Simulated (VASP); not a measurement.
# Si4Cl in VASP: relaxation of the atoms with PBE+D3(BJ)

Aim: the relaxation of the atoms of Si4Cl with PBE+D3(BJ).

All numbers are computed with VASP 6.6.1; they aren't measurements. Logs are shortened: lines on timing, memory, paths and dates and some standing lists are left out, and cuts for length are marked.

**1. The cell of the first run**

The cell holds a slab with vacuum, 20 atoms: a = 7.667 Å, b = 5.422 Å, c = 23.444 Å, α = 90.00°, β = 90.00°, γ = 90.00°.

**2. Relaxation of the atoms, PBE+D3(BJ)**

INCAR reads:

```
  ALGO = Normal
  DIPOL = 0.5 0.5 0.497
  EDIFF = 1E-7
  EDIFFG = -0.03
  ENCUT = 520
  GGA = PE
  IBRION = 2
  IDIPOL = 3
  ISIF = 2
  ISMEAR = 0
  IVDW = 12
  KPAR = 2
  LASPH = True
  LCHARG = False
  LDIPOL = True
  LREAL = Auto
  LWAVE = False
  NELM = 100
  NSW = 90
  PREC = Accurate
  SIGMA = 0.05
```

KPOINTS reads:

```
k-points
0
Gamma
  2 3 1
```

POSCAR reads:

```
Si4Cl
1.0
    7.6671877233      0.0000000000      0.0000000000
    0.0000000000      5.4215204318      0.0000000000
    0.0000000000      0.0000000000     23.4442129496
Si Cl
16 4
Selective dynamics
Direct
    0.2500000000      0.0000000000      0.4134846488  F F F
    0.7500000000      0.0000000000      0.4134846488  F F F
    0.5000000000      0.2500000000      0.4134846488  F F F
    0.0000000000      0.2500000000      0.4134846488  F F F
    0.5000000000      0.5000000000      0.4952445669  F F F
    0.0000000000      0.5000000000      0.4952445669  F F F
    0.7500000000      0.7500000000      0.4952445669  F F F
    0.2500000000      0.7500000000      0.4952445669  F F F
    0.7500000000      0.0000000000      0.5770044850  T T T
    0.2500000000      0.0000000000      0.5770044850  T T T
    0.0000000000      0.2500000000      0.5770044850  T T T
    0.5000000000      0.2500000000      0.5770044850  T T T
    0.0000000000      0.5000000000      0.6587644031  T T T
    0.5000000000      0.5000000000      0.6587644031  T T T
    0.2500000000      0.7500000000      0.6587644031  T T T
    0.7500000000      0.7500000000      0.6587644031  T T T
    0.2500000000      0.7790816896      0.3412355969  T T T
    0.7500000000      0.7790816896      0.3412355969  T T T
    0.5000000000      0.4709183104      0.3412355969  T T T
    0.0000000000      0.4709183104      0.3412355969  T T T
```

Potentials or basis: VASP PAW PBE potentials, release 64 (Si, Cl).

The run is started by

```
$ cat potpaw_PBE.64/Si/POTCAR potpaw_PBE.64/Cl/POTCAR > POTCAR
$ mpirun -np 2 vasp_std > vasp.out
```

OUTCAR:

```text
EDIFF = 1E-7
   EDIFFG = -0.03
   ENCUT = 520
   GGA = PE
   IBRION = 2
   ISIF = 2
   ISMEAR = 0
   IVDW = 12
   LASPH = True
   LREAL = Auto
   NELM = 100
   NSW = 90
   PREC = Accurate
 IVDW          = 12

 ion  position               nearest neighbor table
   1  0.250  0.000  0.413-  17 2.07   8 2.35   3 2.35   4 2.35
   2  0.750  0.000  0.413-  18 2.07   7 2.35   3 2.35   4 2.35
   3  0.500  0.250  0.413-  19 2.07   5 2.35   1 2.35   2 2.35
   4  0.000  0.250  0.413-  20 2.07   6 2.35   1 2.35   2 2.35
   5  0.500  0.500  0.495-   3 2.35  12 2.35   8 2.35   7 2.35
   6  0.000  0.500  0.495-   4 2.35  11 2.35   8 2.35   7 2.35
   7  0.750  0.750  0.495-   2 2.35   9 2.35   6 2.35   5 2.35
   8  0.250  0.750  0.495-   1 2.35  10 2.35   6 2.35   5 2.35
   9  0.750  0.000  0.577-  16 2.35   7 2.35  12 2.35  11 2.35
  10  0.250  0.000  0.577-  15 2.35   8 2.35  12 2.35  11 2.35
  11  0.000  0.250  0.577-  13 2.35   6 2.35  10 2.35   9 2.35
  12  0.500  0.250  0.577-  14 2.35   5 2.35  10 2.35   9 2.35
  13  0.000  0.500  0.659-  11 2.35  15 2.35  16 2.35
  14  0.500  0.500  0.659-  12 2.35  15 2.35  16 2.35
  15  0.250  0.750  0.659-  10 2.35  13 2.35  14 2.35
  16  0.750  0.750  0.659-   9 2.35  13 2.35  14 2.35
  17  0.250  0.779  0.341-   1 2.07  19 2.54  20 2.54
[... 11 lines left out ...]
 A1 = (   0.0000000000,  -5.4215204318,   0.0000000000)
 A2 = (   7.6671877233,   0.0000000000,   0.0000000000)
 A3 = (   0.0000000000,   0.0000000000,  23.4442129496)

Analysis of symmetry for initial positions (statically):
=====================================================================
 Subroutine PRICEL returns following result:

  LATTYP: Found a simple orthorhombic cell.
 ALAT       =     3.8335938616
 B/A-ratio  =     1.4142135624
 C/A-ratio  =     6.1154660081
[... 12 lines left out ...]
 Subroutine GETGRP returns: Found  4 space group operations
 (whereof  2 operations were pure point group operations)
 out of a pool of  8 trial point group operations.

The static configuration has the point symmetry C_1h.
 The point group associated with its full space group is C_2v.

Analysis of symmetry for dynamics (positions and initial velocities):
=====================================================================
 Subroutine PRICEL returns following result:

  LATTYP: Found a simple orthorhombic cell.
 ALAT       =     3.8335938616
 B/A-ratio  =     1.4142135624
 C/A-ratio  =     6.1154660081
[... 12 lines left out ...]
 Subroutine GETGRP returns: Found  4 space group operations
 (whereof  2 operations were pure point group operations)
 out of a pool of  8 trial point group operations.

The dynamic configuration has the point symmetry C_1h.
 The point group associated with its full space group is C_2v.

Analysis of constrained symmetry for selective dynamics:
=====================================================================
 Subroutine PRICEL returns following result:

  LATTYP: Found a simple orthorhombic cell.
 ALAT       =     3.8335938616
 B/A-ratio  =     1.4142135624
 C/A-ratio  =     6.1154660081
[... 12 lines left out ...]
 Subroutine GETGRP returns: Found  4 space group operations
 (whereof  2 operations were pure point group operations)
 out of a pool of  8 trial point group operations.

The constrained configuration has the point symmetry C_1h.
 The point group associated with its full space group is C_2v.

 Subroutine INISYM returns: Found  4 space group operations
 (whereof  2 operations are pure point group operations),
 and found     2 'primitive' translations

----------------------------------------------------------------------------------------

                                     Primitive cell

  volume of cell :     487.2624

  direct lattice vectors                    reciprocal lattice vectors
     3.833593862  0.000000000  0.000000000     0.260851837  0.000000000  0.000000000
     0.000000000  5.421520432  0.000000000     0.000000000  0.184450103  0.000000000
     0.000000000  0.000000000 23.444212950     0.000000000  0.000000000  0.042654450

  length of vectors
     3.833593862  5.421520432 23.444212950     0.260851837  0.184450103  0.042654450

  position of ions in fractional coordinates (direct lattice)
     0.500000000  0.000000000  0.413484649
     0.000000000  0.250000000  0.413484649
     0.000000000  0.500000000  0.495244567
     0.500000000  0.750000000  0.495244567
     0.500000000  0.000000000  0.577004485
     0.000000000  0.250000000  0.577004485
     0.000000000  0.500000000  0.658764403
     0.500000000  0.750000000  0.658764403
     0.500000000  0.779081690  0.341235597
     0.000000000  0.470918310  0.341235597

  ion indices of the primitive-cell ions
   primitive index   ion index
                 1           1
                 2           3
                 3           5
                 4           8
                 5          10
                 6          11
                 7          13
                 8          15
                 9          17
                10          19

----------------------------------------------------------------------------------------

 KPOINTS: k-points

Automatic generation of k-mesh.
 Grid dimensions read from file:
 generate k-points for:    2    3    1

 Generating k-lattice:

  Cartesian coordinates                     Fractional coordinates (reciprocal lattice)
     0.065212959  0.000000000  0.000000000     0.500000000  0.000000000  0.000000000
     0.000000000  0.061483368  0.000000000     0.000000000  0.333333333  0.000000000
     0.000000000  0.000000000  0.042654450     0.000000000  0.000000000  1.000000000

  Length of vectors
     0.065212959  0.061483368  0.042654450

  Shift w.r.t. Gamma in fractional coordinates (k-lattice)
     0.000000000  0.000000000  0.000000000

 Subroutine IBZKPT returns following result:
 ===========================================

 Found      4 irreducible k-points:

 Following reciprocal coordinates:
            Coordinates               Weight
  0.000000  0.000000  0.000000      1.000000
  0.500000  0.000000  0.000000      1.000000
  0.000000  0.333333  0.000000      2.000000
  0.500000  0.333333  0.000000      2.000000
   k-points           NKPTS =      4   k-points in BZ     NKDIM =      4   number of bands    NBANDS=     57
   number of dos      NEDOS =    301   number of ions     NIONS =     20
   total plane-waves  NPLWV = 432000
   dimension x,y,z NGX =    60 NGY =   40 NGZ =  180
   dimension x,y,z NGXF=   120 NGYF=   80 NGZF=  360
   ions per type =              16   4
   NGX,Y,Z   is equivalent  to a cutoff of  13.01, 12.27, 12.76 a.u.
   NGXF,Y,Z  is equivalent  to a cutoff of  26.02, 24.53, 25.53 a.u.
 SYSTEM =  unknown system
   PREC   = accura    normal or accurate (medium, high low for compatibility)
   ISTART =      0    job   : 0-new  1-cont  2-samecut
   ICHARG =      2    charge: 1-file 2-atom 10-const
   ISPIN  =      1    spin polarized calculation?
   LNONCOLLINEAR =      F non collinear calculations
   LSORBIT =      F    spin-orbit coupling
   LASPH  =      T    aspherical Exc in radial PAW
   ENCUT  =  520.0 eV  38.22 Ry    6.18 a.u.  14.26 10.08 43.59*2*pi/ulx,y,z
   NELM   =    100;   NELMIN=  2; NELMDL= -5     # of ELM steps
   EDIFF  = 0.1E-06   stopping-criterion for ELM
   LREAL  =      T    real-space projection
   EDIFFG = -.3E-01   stopping-criterion for IOM
   NSW    =     90    number of steps for IOM
   IBRION =      2    ionic relax: 0-MD 1-quasi-New 2-CG
   NFREE  =      1    steps in history (QN), initial steepest desc. (CG)
   ISIF   =      2    stress and relaxation
   ISYM   =      2    0-nonsym 1-usesym 2-fastsym
   POTIM  = 0.5000    time-step for ionic-motion
   TEBEG  =    0.0;   TEEND  =   0.0 temperature during run
   PSTRESS=    0.0 pullay stress
   NELECT =      92.0000    total number of electrons
   NUPDOWN=      -1.0000    fix difference up-down
   EMIN   =  10.00;   EMAX   =-10.00  energy-range for DOS
   EFERMI =   0.00;   METHOD = LEGACY
   ISMEAR =     0;   SIGMA  =   0.05  broadening in eV -4-tet -1-fermi 0-gaus
   EFERMI_NEDOS =   21; number of points for ismear=-14 and -15
   IALGO  =     38    algorithm
   IMIX   =      4    mixing-type and parameters
     AMIX     =   0.40;   BMIX     =  1.00
     AMIX_MAG =   1.60;   BMIX_MAG =  1.00
  volume/ion in A,a.u.               =      48.73       328.82
  Fermi-wavevector in a.u.,A,eV,Ry     =   0.745429  1.408657  7.560280  0.555665
  Thomas-Fermi vector in A             =   1.841014
   LORBIT       =      0    0 simple, 1 ext, 2 COOP (PROOUT), +10 PAW based schemes
   GGA     = PE    functional components
   LHFCALC =     F    Hartree Fock is set to
   AEXX    =    0.0000 exact exchange contribution
   IVDW    =    12    specifies the selected vdW correction
   LEPSILON=     F    determine dielectric tensor
   LRPA    =     F    only Hartree local field effects (RPA)
 conjugate gradient relaxation of ions
 non-spin polarized calculation
 Gauss-broadening in eV      SIGMA  =   0.05
  energy-cutoff  :      520.00
  volume of cell :      974.52
 maximum number of plane-waves:     26274
 NGX is ok and might be reduce to    60

--------------------------------------- Ionic step        1  -------------------------------------------

 number of electron      92.0000004 magnetization

 Free energy of the ion-electron system (eV)
  ---------------------------------------------------
  ext. energy  EPLUGINS =         0.00000000
  ---------------------------------------------------
  free energy    TOTEN  =       -90.82198837 eV

  energy without entropy =      -90.78114114  energy(sigma->0) =      -90.80156475

------------------------ aborting loop because EDIFF is reached ----------------------------------------

 Edisp (eV)   -5.01058

 E8    (eV) :    -2.0947
[... 159 lines left out ...]
  FREE ENERGIE OF THE ION-ELECTRON SYSTEM (eV)
  ---------------------------------------------------
  free  energy   TOTEN  =       -97.4611017632 eV

  energy  without entropy=      -97.4266343710  energy(sigma->0) =      -97.44386807

 dipolmoment           0.000000      0.000000      0.013689 electrons x Angstroem

 vacuum level on the upper side and lower side of the slab       (xc-potential included)        -0.658        -0.118

[... ionic steps 4 to 17 ...]

--------------------------------------- Ionic step       18  -------------------------------------------

 number of electron      92.0000004 magnetization

------------------------ aborting loop because EDIFF is reached ----------------------------------------
[... 111 lines left out ...]
--------------------------------------- Ionic step       20  -------------------------------------------

 number of electron      92.0000004 magnetization

 dipolmoment           0.000000      0.000000     -0.182829 electrons x Angstroem

 Free energy of the ion-electron system (eV)
  ---------------------------------------------------
  ext. energy  EPLUGINS =         0.00000000
  ---------------------------------------------------
  free energy    TOTEN  =       -93.57236418 eV

  energy without entropy =      -93.55693664  energy(sigma->0) =      -93.56465041

 E-fermi :  -0.8692     XC(G=0):  -4.4168

 val. band max:       -0.9626430913   @ k =   0.0000   0.3333   0.0000
 cond. band min:      -0.8456640681   @ k =   0.0000   0.3333   0.0000
 fundamental gap:      0.1169790233
 Fermi energy:        -0.8692264099

 k-point     1 :       0.0000    0.0000    0.0000
  band No.  band energies     occupation
      1     -17.0157      2.00000
      2     -16.4954      2.00000
      3     -16.4954      2.00000
      4     -16.1752      2.00000
      5     -12.6686      2.00000
      6     -11.3575      2.00000
[... 229 lines left out ...]
     56       2.1548      0.00000
     57       2.6886      0.00000

------------------------ aborting loop because EDIFF is reached ----------------------------------------

 vacuum level on the upper side and lower side of the slab       (xc-potential included)        -0.464         0.356

 Edisp (eV)   -5.03865

 E8    (eV) :    -2.1107

  FORCE on cell =-STRESS in cart. coord.  units (eV):
  Direction    XX          YY          ZZ          XY          YZ          ZX
  --------------------------------------------------------------------------------------
  -------------------------------------------------------------------------------------
  Total       8.57072    14.14974    -1.04103     0.00000     0.00000     0.00000
  in kB      14.09078    23.26303    -1.71152     0.00000     0.00000     0.00000
  external pressure =       11.88 kB  Pullay stress =        0.00 kB
[... 35 lines left out ...]
  FREE ENERGIE OF THE ION-ELECTRON SYSTEM (eV)
  ---------------------------------------------------
  free  energy   TOTEN  =       -98.6110137514 eV

  energy  without entropy=      -98.5955862109  energy(sigma->0) =      -98.60329998

 reached required accuracy - stopping structural energy minimisation

 vacuum level on the upper side and lower side of the slab         3.837         4.666
```

It took 70 min on 2 MPI ranks of Intel Xeon Platinum 8488C (Sapphire Rapids), shared host; peak memory 1 GiB.

Results:

| Item | Value |
| --- | --- |
| Free energy | -98.6110 eV |
| Energy gained by relaxing | 138.9 meV/atom |
| Ionic steps | 20 |
| Band gap on the k mesh | zero (bands 46 and 47 overlap by 0.13 eV) |
| Dispersion energy per atom | -0.252 eV |

The path:
```
step  energy change (eV)  largest force on free atoms (eV/Å)  pressure (GPa)
   1              0.0000                              3.5980            1.09
   2             -1.5574                              1.7739            1.41
   3             -1.6285                              2.2201            1.59
   4             -2.3862                              0.9003            0.86
   5             -2.6004                              0.5890            0.35
   6             -2.6826                              0.2276            0.41
   7             -2.6942                              0.2569            0.45
   8             -2.7086                              0.1602            0.52
   9             -2.7093                              0.1901            0.54
  10             -2.7239                              0.1827            0.58
  11             -2.7400                              0.1631            0.66
  12             -2.7350                              0.4081            0.84
  13             -2.7441                              0.2184            0.73
  14             -2.7568                              0.1683            0.83
  15             -2.7704                              0.1740            1.01
  16             -2.7712                              0.2283            1.07
  17             -2.7771                              0.0997            1.21
  18             -2.7773                              0.0861            1.19
  19             -2.7784                              0.0367            1.19
  20             -2.7784                              0.0298            1.19
```

Final structure:
```cif
data_structure
_symmetry_space_group_name_H-M 'P 1'
_symmetry_Int_Tables_number 1
_cell_length_a 7.6672
_cell_length_b 5.4215
_cell_length_c 23.4442
_cell_angle_alpha 90.000
_cell_angle_beta 90.000
_cell_angle_gamma 90.000
_cell_volume 974.52
loop_
_atom_site_label
_atom_site_type_symbol
_atom_site_fract_x
_atom_site_fract_y
_atom_site_fract_z
_atom_site_occupancy
Si1 Si 0.25000 0.00000 0.41348 1
Si2 Si 0.75000 0.00000 0.41348 1
Si3 Si 0.50000 0.25000 0.41348 1
Si4 Si 0.00000 0.25000 0.41348 1
Si5 Si 0.50000 0.50000 0.49524 1
Si6 Si 0.00000 0.50000 0.49524 1
Si7 Si 0.75000 0.75000 0.49524 1
Si8 Si 0.25000 0.75000 0.49524 1
Si9 Si 0.75000 0.00926 0.57475 1
Si10 Si 0.25000 0.00926 0.57475 1
Si11 Si 0.00000 0.24074 0.57475 1
Si12 Si 0.50000 0.24074 0.57475 1
Si13 Si 0.00000 0.51593 0.64817 1
Si14 Si 0.50000 0.51593 0.64817 1
Si15 Si 0.25000 0.73407 0.64817 1
Si16 Si 0.75000 0.73407 0.64817 1
Cl1 Cl 0.25000 0.85867 0.33230 1
Cl2 Cl 0.75000 0.85867 0.33230 1
Cl3 Cl 0.50000 0.39133 0.33230 1
Cl4 Cl 0.00000 0.39133 0.33230 1
```

Caveat: the k points lie up to 0.41 Å⁻¹ apart.

The gap in the log of VASP goes by the Fermi energy; the results here count the filled bands.